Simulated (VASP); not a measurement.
Wanted: the native input for a VASP 6.6.1 run.

| Quantity | Value |
| --- | --- |
| Task | single point |
| Functional | PBE |
| Potentials or basis | VASP PAW PBE potentials, release 64 (Sn_d, O) |
| Cutoff | 520 eV |
| k mesh | 12 × 12 × 1 |
| Occupations | fermi-dirac, width 0.02 eV |
| Spin | no spin polarisation |
| Dipole correction | yes |
| Further INCAR settings | ALGO = Normal; EDIFF = 1e-06; NBANDS = 20 |

The structure of SnO2 lies in POSCAR:

```
SnO2
1.0
    3.0620985980      0.0000000000      0.0000000000
   -1.5310492990      2.6651144507      0.0000000000
    0.0000000000      0.0000000000     28.8864204808
Sn O
1 2
Direct
    0.3335889748      0.6671779496      0.3115650832
    0.6665388459      0.3330776919      0.3533444184
    0.6665388459      0.3330776919      0.2697857480
```

This cell differs from its parent crystal: uniaxial y strain +0.5%.

One way to write it, as run:

INCAR

```
  PREC = Accurate
  ENCUT = 520
  EDIFF = 1E-6
  ISMEAR = -1
  SIGMA = 0.02
  LREAL = False
  LASPH = True
  NELM = 80
  ALGO = Normal
  ISIF = 2
  LWAVE = False
  LCHARG = False
  LDIPOL = True
  IDIPOL = 3
  DIPOL = 0.5 0.5 0.312
  GGA = PE
  NBANDS = 20
```

KPOINTS

```
Automatic mesh
0
Gamma
  12 12 1
```

Potentials or basis: VASP PAW PBE potentials, release 64 (Sn_d, O).

The run is started by

```bash
$ cat potpaw_PBE.64/Sn_d/POTCAR potpaw_PBE.64/O/POTCAR > POTCAR
$ mpirun -np 1 vasp_std > vasp.out
```

Results of the run:

- Largest force: 0.712 eV/Å
- Band gap on the k mesh: 0.60 eV, indirect (least direct gap 1.31 eV)

Caveat: the cell differs from its parent crystal (uniaxial y strain +0.5%); spin-orbit coupling is left out, which moves the levels of the heavy elements.

It took 2.1 min on 1 thread of Intel(R) Xeon(R) 6975P-C (Granite Rapids) (shared host), peak memory 0.44 GiB.
